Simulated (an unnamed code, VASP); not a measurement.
## CaB12 in VASP and in the unnamed code

```xyz
13
Lattice="-2.4826 2.4826 2.4826 2.4826 -2.4826 2.4826 2.4826 2.4826 -2.4826" Properties=species:S:1:pos:R:3 pbc="T T T"
Ca    0.0000    0.0000    0.0000
B     2.4826    1.3829    1.3829
B     2.4826   -1.3829    1.3829
B     2.4826    1.3829   -1.3829
B     0.0000    1.0997    1.0997
B     1.3829    2.4826    1.3829
B     1.3829    2.4826   -1.3829
B    -1.3829    2.4826    1.3829
B     1.0997    0.0000    1.0997
B     1.3829    1.3829    2.4826
B    -1.3829    1.3829    2.4826
B     1.3829   -1.3829    2.4826
B     1.0997    1.0997    0.0000
```

Alike in both runs: task relaxation of cell and atoms; functional PBE; k mesh 6 × 6 × 6; occupations gaussian, width 0.1 eV; no spin polarisation.

```csv
,VASP,unnamed code
version,VASP 6.6.1,unnamed code
potentials or method,"VASP PAW PBE potentials, release 64 (Ca_sv, B), cutoff 600 eV","scalar-relativistic, plane waves, PAW"
valence electrons in the cell,46,46
```

|  | VASP | unnamed code | unnamed code less VASP |
| --- | --- | --- | --- |
| gap on the k mesh at the Fermi level, each at its own relaxed structure (eV) | none | none | - |
| relaxed volume (Å³/atom) | 8.53 | 8.53 | +0.002 |
| relaxed length of the cell vector where the two differ most in proportion (Å) | 5.242 | 5.242 | +0.0005 |

A gap of «none» marks a metal or a gap that the smearing closes.

Noted on VASP's run: the volume moved by over 15 %.

Cost of the runs:

|  | VASP | unnamed code |
| --- | --- | --- |
| wall time | not given | 40 s |
| run on | 1 core | 1 thread |
| processor | Intel Xeon 8259CL | Intel Xeon Platinum 8488C (Sapphire Rapids) |
| launch command | `mpirun -np 1 vasp_std > vasp.out` | `dft run input.yaml --threads 1 --pin off --max-ram 2048MiB --backend cpu --events-out ev --progress --plain --runs-dir out` |

Each time is that of a single run on a shared host, so it is rough. The unnamed code's time covers its whole relaxation, of 16 steps. The unnamed code was a development build.
